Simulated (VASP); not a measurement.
# Ir (Fm-3m) in VASP: notebook

The runs below take Ir through single point, relaxation of cell and atoms, with HSE06, PBE0.

Everything below comes from runs of VASP 6.6.1. Logs are shortened: lines on timing, memory, paths and dates and some standing lists are left out, and cuts for length are marked.

## (1) The cell of the first run

The structure is cubic, space group Fm-3m (No. 225). The conventional cell has a = 3.831 Å, b = 3.831 Å, c = 3.831 Å, α = 90.00°, β = 90.00°, γ = 90.00°. Ir (site symmetry m-3m) has 12 Ir at 2.71 Å within 3.6 Å.

## (2) Single point, HSE06

The input, POSCAR:

```
Ir
1.0
    0.0000000000      1.9156000000      1.9156000000
    1.9156000000      0.0000000000      1.9156000000
    1.9156000000      1.9156000000      0.0000000000
Ir
1
Direct
    0.0000000000      0.0000000000      0.0000000000
```

The input, INCAR.step1:

```
  PREC = Accurate
  ENCUT = 520
  EDIFF = 1E-5
  ISMEAR = -1
  SIGMA = 0.05
  LREAL = F
  LASPH = T
  NELM = 100
  ALGO = Normal
  ISIF = 2
  LWAVE = T
  LCHARG = F
  NBANDS = 10
  GGA = PE
```

The input, INCAR.step2:

```
  PREC = Accurate
  ENCUT = 520
  EDIFF = 1E-7
  ISMEAR = -1
  SIGMA = 0.05
  LREAL = F
  LASPH = T
  NELM = 100
  ALGO = Normal
  ISIF = 2
  LWAVE = F
  LCHARG = F
  GGA = PE
  LHFCALC = T
  HFSCREEN = 0.2079
  PRECFOCK = Normal
  NBANDS = 10
  ISTART = 1
```

The input, KPOINTS:

```
regular mesh
0
Gamma
  6 6 6
```

Potentials or basis: VASP PAW PBE potentials, release 64 (Ir).

The run is started by

```sh
$ cat potpaw_PBE.64/Ir/POTCAR > POTCAR
$ cp INCAR.step1 INCAR
$ mpirun -np 1 vasp_std > vasp.out
$ cp INCAR.step2 INCAR
$ mpirun -np 1 vasp_std > vasp.out
```

OUTCAR:

```text
PREC = Accurate
   ENCUT = 520
   EDIFF = 1E-7
   ISMEAR = -1
   LREAL = F
   LASPH = T
   NELM = 100
   ISIF = 2
   GGA = PE
   LHFCALC = T
   HFSCREEN = 0.2079
   PRECFOCK = Normal
   ISTART = 1

 ion  position               nearest neighbor table
   1  0.000  0.000  0.000-

  LATTYP: Found a face centered cubic cell.
 ALAT       =     3.8312000000

  Lattice vectors:

 A1 = (   0.0000000000,   1.9156000000,   1.9156000000)
 A2 = (   1.9156000000,   0.0000000000,   1.9156000000)
 A3 = (   1.9156000000,   1.9156000000,   0.0000000000)

Analysis of symmetry for initial positions (statically):
=====================================================================
 Subroutine PRICEL returns:
 Original cell was already a primitive cell.

 Routine SETGRP: Setting up the symmetry group for a
 face centered cubic supercell.

 Subroutine GETGRP returns: Found 48 space group operations
 (whereof 48 operations were pure point group operations)
 out of a pool of 48 trial point group operations.

The static configuration has the point symmetry O_h .

Analysis of symmetry for dynamics (positions and initial velocities):
=====================================================================
 Subroutine PRICEL returns:
 Original cell was already a primitive cell.

 Routine SETGRP: Setting up the symmetry group for a
 face centered cubic supercell.

 Subroutine GETGRP returns: Found 48 space group operations
 (whereof 48 operations were pure point group operations)
 out of a pool of 48 trial point group operations.

The dynamic configuration has the point symmetry O_h .

 Subroutine INISYM returns: Found 48 space group operations
 (whereof 48 operations are pure point group operations),
 and found     1 'primitive' translations

----------------------------------------------------------------------------------------

                                     Primitive cell

  volume of cell :      14.0587

  direct lattice vectors                    reciprocal lattice vectors
     0.000000000  1.915600000  1.915600000    -0.261014826  0.261014826  0.261014826
     1.915600000  0.000000000  1.915600000     0.261014826 -0.261014826  0.261014826
     1.915600000  1.915600000  0.000000000     0.261014826  0.261014826 -0.261014826

  length of vectors
     2.709067500  2.709067500  2.709067500     0.452090940  0.452090940  0.452090940

  position of ions in fractional coordinates (direct lattice)
     0.000000000  0.000000000  0.000000000

  ion indices of the primitive-cell ions
   primitive index   ion index
                 1           1

----------------------------------------------------------------------------------------

 KPOINTS: regular mesh

Automatic generation of k-mesh.
 Grid dimensions read from file:
 generate k-points for:    6    6    6

 Generating k-lattice:

  Cartesian coordinates                     Fractional coordinates (reciprocal lattice)
    -0.043502471  0.043502471  0.043502471     0.166666667  0.000000000  0.000000000
     0.043502471 -0.043502471  0.043502471     0.000000000  0.166666667  0.000000000
     0.043502471  0.043502471 -0.043502471     0.000000000  0.000000000  0.166666667

  Length of vectors
     0.075348490  0.075348490  0.075348490

  Shift w.r.t. Gamma in fractional coordinates (k-lattice)
     0.000000000  0.000000000  0.000000000

 Subroutine IBZKPT returns following result:
 ===========================================

 Found     16 irreducible k-points:

 Following reciprocal coordinates:
            Coordinates               Weight
  0.000000  0.000000  0.000000      1.000000
  0.166667  0.000000  0.000000      8.000000
  0.333333  0.000000  0.000000      8.000000
  0.500000  0.000000  0.000000      4.000000
  0.166667  0.166667  0.000000      6.000000
  0.333333  0.166667  0.000000     24.000000
[... 8 lines left out ...]
 -0.333333  0.333333  0.166667     24.000000
 -0.333333  0.500000  0.166667     12.000000
   k-points           NKPTS =     16   k-points in BZ     NKDIM =    216   number of bands    NBANDS=     10
   number of dos      NEDOS =    301   number of ions     NIONS =      1
   total plane-waves  NPLWV =   8000
   dimension x,y,z NGX =    20 NGY =   20 NGZ =   20
   dimension x,y,z NGXF=    40 NGYF=   40 NGZF=   40
   ions per type =               1
   NGX,Y,Z   is equivalent  to a cutoff of  12.27, 12.27, 12.27 a.u.
   NGXF,Y,Z  is equivalent  to a cutoff of  24.55, 24.55, 24.55 a.u.
 SYSTEM =  unknown system
   PREC   = accura    normal or accurate (medium, high low for compatibility)
   ISTART =      1    job   : 0-new  1-cont  2-samecut
   ICHARG =      0    charge: 1-file 2-atom 10-const
   ISPIN  =      1    spin polarized calculation?
   LNONCOLLINEAR =      F non collinear calculations
   LSORBIT =      F    spin-orbit coupling
   LASPH  =      T    aspherical Exc in radial PAW
   ENCUT  =  520.0 eV  38.22 Ry    6.18 a.u.   5.04  5.04  5.04*2*pi/ulx,y,z
   NELM   =    100;   NELMIN=  2; NELMDL=  0     # of ELM steps
   EDIFF  = 0.1E-06   stopping-criterion for ELM
   LREAL  =      F    real-space projection
   EDIFFG = 0.1E-05   stopping-criterion for IOM
   NSW    =      0    number of steps for IOM
   IBRION =     -1    ionic relax: 0-MD 1-quasi-New 2-CG
   NFREE  =      0    steps in history (QN), initial steepest desc. (CG)
   ISIF   =      2    stress and relaxation
   ISYM   =      3    0-nonsym 1-usesym 2-fastsym
   POTIM  = 0.5000    time-step for ionic-motion
   TEBEG  =    0.0;   TEEND  =   0.0 temperature during run
   PSTRESS=    0.0 pullay stress
   NELECT =       9.0000    total number of electrons
   NUPDOWN=      -1.0000    fix difference up-down
   EMIN   =  10.00;   EMAX   =-10.00  energy-range for DOS
   EFERMI =   0.00;   METHOD = LEGACY
   ISMEAR =    -1;   SIGMA  =   0.05  broadening in eV -4-tet -1-fermi 0-gaus
   EFERMI_NEDOS =   21; number of points for ismear=-14 and -15
   IALGO  =     38    algorithm
   IMIX   =      1    mixing-type and parameters
     AMIX     =   0.40;   BMIX     =  1.00
     AMIX_MAG =   1.60;   BMIX_MAG =  1.00
  volume/ion in A,a.u.               =      14.06        94.87
  Fermi-wavevector in a.u.,A,eV,Ry     =   1.410937  2.666284 27.085691  1.990742
  Thomas-Fermi vector in A             =   2.532839
   LORBIT       =      0    0 simple, 1 ext, 2 COOP (PROOUT), +10 PAW based schemes
   GGA     = PE    functional components
   LHFCALC =     T    Hartree Fock is set to
   PRECFOCK=normal    Normal, Fast or Accurate (Low or Medium for compatibility)
   ENCUT4O =  -1.0   cutoff for four orbital integrals eV
   NKREDX  =     1    reduce k-point grid by
   NKREDY  =     1    reduce k-point grid by
   NKREDZ  =     1    reduce k-point grid by
   AEXX    =    0.2500 exact exchange contribution
   HFSCREEN=    0.2079 screening length (either q_TF or 0.3 A-1)
   HFSCREENC=   0.2079 screening length for correlation (either q_TF or 0.3 A-1)
   ENCUTFOCK=  -1.0 apply spherical cutoff to Coloumb kernel
   IVDW    =     0    specifies the selected vdW correction
   LEPSILON=     F    determine dielectric tensor
   LRPA    =     F    only Hartree local field effects (RPA)
 non-spin polarized calculation
  energy-cutoff  :      520.00
  volume of cell :       14.06
 maximum number of plane-waves:       388
  NGX = 16; NGY = 16; NGZ = 16

 number of electron       9.0000000 magnetization

 Free energy of the ion-electron system (eV)
  ---------------------------------------------------
  ext. energy  EPLUGINS =         0.00000000
  ---------------------------------------------------
  free energy    TOTEN  =       -10.08939491 eV

  energy without entropy =      -10.07967094  energy(sigma->0) =      -10.08453292

 E-fermi :   9.6491     XC(G=0): -11.3947

 val. band max:        9.5687082211   @ k =   0.5000   0.3333   0.1667
 cond. band min:       9.8419099333   @ k =   0.3333   0.0000   0.0000
 fundamental gap:      0.2732017122
 Fermi energy:         9.6490807304

 k-point     1 :       0.0000    0.0000    0.0000
  band No.  band energies     occupation
      1      -2.1781      2.00000
      2       5.5612      2.00000
      3       5.5612      2.00000
      4       5.5612      2.00000
      5       8.3842      2.00000
      6       8.3843      2.00000
      7      25.6253      0.00000
      8      31.4736      0.00000
      9      31.4736      0.00000
     10      31.4736      0.00000

 k-point     2 :       0.1667    0.0000    0.0000
  band No.  band energies     occupation
      1      -0.9018      2.00000
      2       5.0642      2.00000
      3       6.0023      2.00000
      4       6.0023      2.00000
      5       8.3014      2.00000
      6       8.3014      2.00000
      7      27.2910      0.00000
      8      27.7890      0.00000
      9      33.4812      0.00000
     10      33.4812      0.00000

 k-point     3 :       0.3333    0.0000    0.0000
  band No.  band energies     occupation
      1       0.9131      2.00000
      2       5.7052      2.00000
      3       5.7052      2.00000
      4       6.1812      2.00000
      5       9.8419      0.04140
      6       9.8419      0.04140
      7      22.6256      0.00000
      8      26.9111      0.00000
      9      34.4215      0.00000
     10      34.4215      0.00000

 k-point     4 :       0.5000    0.0000    0.0000
  band No.  band energies     occupation
      1       0.9961      2.00000
      2       5.3231      2.00000
      3       5.3231      2.00000
      4       9.2210      1.99962
      5      11.2048      0.00000
      6      11.2048      0.00000
      7      18.5345      0.00000
      8      25.1296      0.00000
      9      31.4552      0.00000
     10      31.4552      0.00000
[... 118 lines left out ...]
 k-point    14 :       0.5000    0.3333    0.1667
  band No.  band energies     occupation
      1       2.9743      2.00000
      2       3.5178      2.00000
      3       4.7633      2.00000
      4       8.4507      2.00000
      5       9.5687      1.66611
      6      13.5796      0.00000
      7      22.9191      0.00000
      8      25.3366      0.00000
      9      28.1560      0.00000
     10      34.7262      0.00000

 k-point    15 :      -0.3333    0.3333    0.1667
  band No.  band energies     occupation
      1       3.3884      2.00000
      2       3.5031      2.00000
      3       5.1993      2.00000
      4       7.7115      2.00000
      5      10.9472      0.00000
      6      17.7806      0.00000
      7      17.8492      0.00000
      8      24.8951      0.00000
      9      26.4731      0.00000
     10      33.2287      0.00000

 k-point    16 :      -0.3333    0.5000    0.1667
  band No.  band energies     occupation
      1       2.2560      2.00000
      2       3.0163      2.00000
      3       6.6157      2.00000
      4       8.7326      2.00000
      5      11.9288      0.00000
      6      17.7498      0.00000
      7      19.8266      0.00000
      8      21.8754      0.00000
      9      24.4977      0.00000
     10      36.5479      0.00000

------------------------ aborting loop because EDIFF is reached ----------------------------------------

  FORCE on cell =-STRESS in cart. coord.  units (eV):
  Direction    XX          YY          ZZ          XY          YZ          ZX
  --------------------------------------------------------------------------------------
  -------------------------------------------------------------------------------------
  Total        0.0797652      0.0797652      0.0797652      0.0000000      0.0000000     -0.0000000
  in kB        9.0903243      9.0903243      9.0903243      0.0000000      0.0000000     -0.0000000
  external PRESSURE =       9.0903243 kB  Pullay stress =       0.0000000 kB

 VOLUME and BASIS-vectors are now :
 -----------------------------------------------------------------------------
  energy-cutoff  :      520.00
  volume of cell :       14.06
      direct lattice vectors                 reciprocal lattice vectors
     0.000000000  1.915600000  1.915600000    -0.261014826  0.261014826  0.261014826
     1.915600000  0.000000000  1.915600000     0.261014826 -0.261014826  0.261014826
     1.915600000  1.915600000  0.000000000     0.261014826  0.261014826 -0.261014826

 POSITION                                       TOTAL-FORCE (eV/Angst)
 -----------------------------------------------------------------------------------
      0.00000      0.00000      0.00000        -0.000000      0.000000      0.000000
 -----------------------------------------------------------------------------------
    total drift:                               -0.000084     -0.000014     -0.000049

  FREE ENERGIE OF THE ION-ELECTRON SYSTEM (eV)
  ---------------------------------------------------
  free  energy   TOTEN  =       -10.0893949089 eV

  energy  without entropy=      -10.0796709359  energy(sigma->0) =      -10.08453292
```

It took 4 min on 1 thread of Intel Xeon 6975P-C (Granite Rapids), shared host; peak memory 0.23 GiB.

What came out:

| Item | Value |
| --- | --- |
| Free energy | -10.0894 eV |
| Pressure | 0.9 GPa |
| Band gap on the k mesh | zero (an odd number of electrons rules out a gap without spin polarisation) |

Levels at points of the mesh, in eV from the Fermi level:
```csv
k point,band 1,band 2,band 3,band 4,band 5,band 6,band 7,band 8,band 9
"(0.00, 0.00, 0.00)",-11.83,-4.09,-4.09,-4.09,-1.26,-1.26,15.98,21.82,21.82
"(0.50, 0.00, 0.00)",-8.65,-4.33,-4.33,-0.43,1.56,1.56,8.89,15.48,21.81
"(0.50, 0.50, 0.00)",-8.60,-7.90,1.19,2.25,2.25,2.35,12.35,13.28,13.28
```

Caveat: the k points lie up to 0.47 Å⁻¹ apart, too coarse for converged energies and pressures of a metal; the PAW data sets were made with another functional, which shifts forces and pressure a little; spin-orbit coupling is left out, which moves the levels of the heavy elements.

## (3) Relaxation of cell and atoms, HSE06

POSCAR is that of step 2.

The input, INCAR.step1:

```
SYSTEM = Ir
  PREC = Accurate
  ENCUT = 600
  EDIFF = 1E-5
  ISMEAR = -1
  SIGMA = 0.05
  LREAL = .False.
  LASPH = .True.
  NELM = 100
  ALGO = Normal
  LWAVE = .True.
  LCHARG = .False.
  GGA = PE
  NBANDS = 10
```

The input, INCAR.step2:

```
SYSTEM = Ir
  PREC = Accurate
  ENCUT = 600
  EDIFF = 1E-7
  ISMEAR = -1
  SIGMA = 0.05
  LREAL = .False.
  LASPH = .True.
  NELM = 100
  ALGO = Normal
  ISIF = 3
  LWAVE = .False.
  LCHARG = .False.
  GGA = PE
  LHFCALC = .True.
  HFSCREEN = 0.2079
  PRECFOCK = Normal
  IBRION = 2
  NSW = 60
  EDIFFG = -0.01
  ISTART = 1
```

The input, KPOINTS:

```
regular mesh
0
Gamma
  6 6 6
  0 0 0
```

Potentials or basis: VASP PAW PBE potentials, release 64 (Ir).

The run is started by

```sh
$ cat potpaw_PBE.64/Ir/POTCAR > POTCAR
$ cp INCAR.step1 INCAR
$ mpirun -np 1 vasp_std > vasp.out
$ cp INCAR.step2 INCAR
$ mpirun -np 1 vasp_std > vasp.out
```

Run time: 17 min. Hardware: 1 thread of Intel Xeon 6975P-C (Granite Rapids), shared host; peak memory 0.27 GiB.

It converged, with:

- Free energy: -10.0896 eV
- Relaxed volume: 14.09 Å³/atom
- Relaxed cell: a = 2.711 Å, b = 2.711 Å, c = 2.711 Å, α = 60.00°, β = 60.00°, γ = 60.00°
- Space group after relaxing (to 0.1 Å): Fm-3m (No. 225)
- Energy gained by relaxing: 0.1 meV/atom
- Ionic steps: 3
- Pressure after relaxing: 0.0 GPa
- Band gap on the k mesh: zero (an odd number of electrons rules out a gap without spin polarisation)

The path:
```csv
step,energy change (eV),largest force (eV/Å),pressure (GPa),volume (Å³)
1,0.0000,0.0000,0.99,14.06
2,0.0016,0.0000,-3.85,14.24
3,-0.0001,0.0000,0.01,14.09
```

Final structure:
```yaml
crystal:
  lattice:
    - [0.00000, 1.91717, 1.91717]
    - [1.91717, 0.00000, 1.91717]
    - [1.91717, 1.91717, 0.00000]
  atoms:
    - { symbol: Ir, position: [0.00000, 0.00000, 0.00000] }
```

Levels at points of the mesh, in eV from the Fermi level:
```tsv
k point	band 2	band 3	band 4	band 5	band 6	band 7
(0.00, 0.00, 0.00)	-4.07	-4.07	-4.07	-1.26	-1.26	15.98
(0.50, 0.00, 0.00)	-4.31	-4.31	-0.42	1.55	1.55	8.86
(0.50, 0.50, 0.00)	-7.87	1.19	2.24	2.24	2.35	12.31
```

Caveat: the k points lie up to 0.47 Å⁻¹ apart in the final cell, too coarse for converged energies and pressures of a metal; the PAW data sets were made with another functional, which shifts forces and pressure a little; spin-orbit coupling is left out, which moves the levels of the heavy elements.

[end of part 1 of 2]

The gap in the log of VASP goes by the Fermi energy; the results here count the filled bands.